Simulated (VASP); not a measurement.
# Cr (Im-3m) in VASP: a series of runs, part 2 of 2

VASP 6.6.1. The steps go on from the part before.

## Step 3: Single point, PBE

Input file INCAR:

```
SYSTEM = Cr
PREC = Accurate
ENCUT = 520
EDIFF = 1E-7
ISMEAR = -1
SIGMA = 0.6
LREAL = .False.
LASPH = .True.
NELM = 60
ALGO = Normal
ISIF = 2
LWAVE = .False.
LCHARG = .False.
GGA = PE
NBANDS = 12
```

Input file KPOINTS:

```
Automatic mesh
0
Gamma
  15 15 15
  0 0 0
```

Input file POSCAR:

```
Cr
1.0
   -1.4243177237      1.4243177237      1.4243177237
    1.4243177237     -1.4243177237      1.4243177237
    1.4243177237      1.4243177237     -1.4243177237
Cr
1
Direct
    0.0000000000      0.0000000000      0.0000000000
```

Potentials or basis: VASP PAW PBE potentials, release 64 (Cr_pv).

Command:

```console
$ cat potpaw_PBE.64/Cr_pv/POTCAR > POTCAR
$ mpirun -np 1 vasp_std > vasp.out
```

OUTCAR:

```text
SYSTEM = Cr
   PREC = Accurate
   ENCUT = 520
   EDIFF = 1E-7
   ISMEAR = -1
   LREAL = .False.
   LASPH = .True.
   NELM = 60
   ISIF = 2
   GGA = PE

 ion  position               nearest neighbor table
   1  0.000  0.000  0.000-

  LATTYP: Found a body centered cubic cell.
 ALAT       =     2.8486354474

  Lattice vectors:

 A1 = (  -1.4243177237,   1.4243177237,   1.4243177237)
 A2 = (   1.4243177237,  -1.4243177237,   1.4243177237)
 A3 = (   1.4243177237,   1.4243177237,  -1.4243177237)

Analysis of symmetry for initial positions (statically):
[... 528 lines left out ...]
      5       8.7659      1.94910
      6       9.9546      1.68158
      7      12.2740      0.19922
      8      12.9237      0.07222
      9      16.8225      0.00011
     10      18.4219      0.00001
     11      20.9380      0.00000
     12      24.9331      0.00000

 [... further k-points ...]
[... 5 lines left out ...]
  --------------------------------------------------------------------------------------
  -------------------------------------------------------------------------------------
  Total        1.0076406      1.0076406      1.0076406     -0.0000000      0.0000000     -0.0000000
  in kB      139.6804407    139.6804407    139.6804407     -0.0000000      0.0000000     -0.0000000
  external PRESSURE =     139.6804407 kB  Pullay stress =       0.0000000 kB

 VOLUME and BASIS-vectors are now :
 -----------------------------------------------------------------------------
  energy-cutoff  :      520.00
  volume of cell :       11.56
      direct lattice vectors                 reciprocal lattice vectors
    -1.424317724  1.424317724  1.424317724     0.000000000  0.351045270  0.351045270
     1.424317724 -1.424317724  1.424317724     0.351045270  0.000000000  0.351045270
     1.424317724  1.424317724 -1.424317724     0.351045270  0.351045270  0.000000000

 POSITION                                       TOTAL-FORCE (eV/Angst)
 -----------------------------------------------------------------------------------
      0.00000      0.00000      0.00000         0.000000     -0.000000      0.000000
 -----------------------------------------------------------------------------------
    total drift:                                0.000000      0.000000      0.000000

  FREE ENERGIE OF THE ION-ELECTRON SYSTEM (eV)
  ---------------------------------------------------
  free  energy   TOTEN  =       -10.1849860473 eV

  energy  without entropy=       -8.6345293180  energy(sigma->0) =       -9.40975768
```

stdout:

```text
POSCAR found type information on POSCAR Cr
 POSCAR found :  1 types and       1 ions
 scaLAPACK will be used
 LDA part: xc-table for (Slater+PW92), standard interpolation
 POSCAR, INCAR and KPOINTS ok, starting setup
 FFT: planning ... GRIDC
 FFT: planning ... GRID_SOFT
 FFT: planning ... GRID
 WAVECAR not read
 entering main loop
```

Wall time 9.2 s (1 thread of Intel Xeon 6975P-C, shared host); peak memory 0.13 GiB.

Results:

- Free energy: -10.1850 eV
- Pressure: 14.0 GPa
- Band gap on the k mesh: zero (band 6 reaches 13.52 eV, above the bottom of band 7 at 10.25 eV)

Caveat: the run has no spin polarisation. Spin polarisation is off, so any magnetic state and its effect on volume and gap are missing.

## Step 4: Single point, PBE

Edit INCAR of step 3 so:

```diff
@@ -5,3 +5,3 @@
 ISMEAR = -1
-SIGMA = 0.6
+SIGMA = 1.0
 LREAL = .False.
```

Input file KPOINTS:

```
regular mesh
0
Gamma
  15 15 15
  0 0 0
```

POSCAR is that of step 3.

Command:

```console
$ cat potpaw_PBE.64/Cr_pv/POTCAR > POTCAR
$ mpirun -np 1 vasp_std > vasp.out
```

It took 9.9 s on 1 thread of Intel Xeon 6975P-C, shared host; peak memory 0.13 GiB.

Results (log left out):

```
Free energy            : -11.5689 eV
Pressure               : 36.2 GPa
Band gap on the k mesh : zero (band 6 reaches 13.81 eV, above the bottom of band 7 at 10.49 eV)
```

Levels at points of the mesh, in eV from the Fermi level:
```csv
k point,band 4,band 5,band 6,band 7,band 8,band 9
"(0.00, 0.00, 0.00)",-8.00,-0.64,-0.64,-0.64,1.45,1.45
```

Caveat: the run has no spin polarisation. Spin polarisation is off, so any magnetic state and its effect on volume and gap are missing.

## Step 5: Single point, PBE

Input file INCAR:

```
SYSTEM = Cr
PREC = Accurate
ENCUT = 520
EDIFF = 1E-7
ISMEAR = 1
SIGMA = 0.01
LREAL = .FALSE.
LASPH = .TRUE.
NELM = 100
ALGO = Normal
ISIF = 2
LWAVE = .FALSE.
LCHARG = .TRUE.
GGA = PE
LELF = .TRUE.
LVHAR = .TRUE.
NBANDS = 12
```

Input file KPOINTS:

```
Automatic mesh
0
G
  15 15 15
  0 0 0
```

POSCAR is that of step 4.

Potentials or basis: VASP PAW PBE potentials, release 64 (Cr_pv).

Command:

```console
$ cat potpaw_PBE.64/Cr_pv/POTCAR > POTCAR
$ mpirun -np 1 vasp_std > vasp.out
```

OUTCAR:

```text
SYSTEM = Cr
   PREC = Accurate
   ENCUT = 520
   EDIFF = 1E-7
   ISMEAR = 1
   LREAL = .FALSE.
   LASPH = .TRUE.
   NELM = 100
   ISIF = 2
   GGA = PE

 ion  position               nearest neighbor table
   1  0.000  0.000  0.000-

  LATTYP: Found a body centered cubic cell.
 ALAT       =     2.8486354474

  Lattice vectors:

 A1 = (  -1.4243177237,   1.4243177237,   1.4243177237)
 A2 = (   1.4243177237,  -1.4243177237,   1.4243177237)
 A3 = (   1.4243177237,   1.4243177237,  -1.4243177237)
[... 538 lines left out ...]
     12      24.8682      0.00000

 [... further k-points ...]

------------------------ aborting loop because EDIFF is reached ----------------------------------------

  FORCE on cell =-STRESS in cart. coord.  units (eV):
  Direction    XX          YY          ZZ          XY          YZ          ZX
  --------------------------------------------------------------------------------------
  -------------------------------------------------------------------------------------
  Total       -0.0674935     -0.0674935     -0.0674935     -0.0000000     -0.0000000      0.0000000
  in kB       -9.3560400     -9.3560400     -9.3560400     -0.0000000     -0.0000000      0.0000000
  external PRESSURE =      -9.3560400 kB  Pullay stress =       0.0000000 kB

 VOLUME and BASIS-vectors are now :
 -----------------------------------------------------------------------------
  energy-cutoff  :      520.00
  volume of cell :       11.56
      direct lattice vectors                 reciprocal lattice vectors
    -1.424317724  1.424317724  1.424317724     0.000000000  0.351045270  0.351045270
     1.424317724 -1.424317724  1.424317724     0.351045270  0.000000000  0.351045270
     1.424317724  1.424317724 -1.424317724     0.351045270  0.351045270  0.000000000

 POSITION                                       TOTAL-FORCE (eV/Angst)
 -----------------------------------------------------------------------------------
      0.00000      0.00000      0.00000         0.000000      0.000000     -0.000000
 -----------------------------------------------------------------------------------
    total drift:                                0.000000      0.000000      0.000000

  FREE ENERGIE OF THE ION-ELECTRON SYSTEM (eV)
  ---------------------------------------------------
  free  energy   TOTEN  =        -9.5086075867 eV

  energy  without entropy=       -9.5085300229  energy(sigma->0) =       -9.50858173
```

OSZICAR:

```text
N       E                     dE             d eps       ncg     rms          rms(c)
DAV:   1     0.792397325393E+02    0.79240E+02   -0.71520E+03  2928   0.120E+03
DAV:   2    -0.996617190495E+01   -0.89206E+02   -0.85854E+02  2952   0.295E+02
DAV:   3    -0.111823897621E+02   -0.12162E+01   -0.12064E+01  3240   0.412E+01
DAV:   4    -0.111887381118E+02   -0.63483E-02   -0.63482E-02  3020   0.296E+00
DAV:   5    -0.111888124204E+02   -0.74309E-04   -0.74308E-04  3156   0.298E-01    0.129E+01
DAV:   6    -0.953495118457E+01    0.16539E+01   -0.43598E+00  3024   0.354E+01    0.201E+00
DAV:   7    -0.951869929490E+01    0.16252E-01   -0.58506E-02  2936   0.335E+00    0.107E+00
DAV:   8    -0.950976072007E+01    0.89386E-02   -0.40752E-03  3204   0.980E-01    0.276E-01
DAV:   9    -0.950871077314E+01    0.10499E-02   -0.14660E-03  2972   0.637E-01    0.950E-02
DAV:  10    -0.950865085499E+01    0.59918E-04   -0.77827E-04  3044   0.441E-01    0.567E-02
DAV:  11    -0.950860762651E+01    0.43228E-04   -0.11910E-04  2984   0.187E-01    0.304E-03
DAV:  12    -0.950860796229E+01   -0.33578E-06   -0.17252E-06  3204   0.193E-02    0.256E-03
DAV:  13    -0.950860754932E+01    0.41298E-06   -0.86670E-08  1896   0.471E-03    0.313E-04
DAV:  14    -0.950860758668E+01   -0.37365E-07   -0.62606E-09  1472   0.108E-03
   1 F= -.95086076E+01 E0= -.95085817E+01  d E =-.775638E-04
```

stdout:

```text
POSCAR found type information on POSCAR Cr
 POSCAR found :  1 types and       1 ions
 scaLAPACK will be used
 LDA part: xc-table for (Slater+PW92), standard interpolation
 POSCAR, INCAR and KPOINTS ok, starting setup
 FFT: planning ... GRIDC
 FFT: planning ... GRID_SOFT
 FFT: planning ... GRID
 WAVECAR not read
 entering main loop
```

Wall time 11 s (1 thread of Intel Xeon 6975P-C, shared host); peak memory 0.13 GiB.

Results:

- Free energy: -9.5086 eV
- Pressure: -0.9 GPa
- Band gap on the k mesh: zero (band 6 reaches 13.30 eV, above the bottom of band 7 at 10.07 eV)

Caveat: the run has no spin polarisation.

## Step 6: The runs side by side

```csv
smearing,gap on the mesh (eV),pressure (GPa)
fermi-dirac 0.3 eV,none,1.9
fermi-dirac 0.6 eV,none,14.0
fermi-dirac 1 eV,none,36.2
methfessel-paxton 0.01 eV,none,-0.9
```

Alike in all rows: task single point; level PBE; potentials or basis VASP PAW PBE potentials, release 64 (Cr_pv); no spin polarisation; cell as given; k mesh 15 × 15 × 15; cutoff (eV) 520.

Every run on the cell as given and a fine mesh finds a metal.

Caveats: the run has no spin polarisation.

Absolute energies hang on the potentials; compare differences alone.
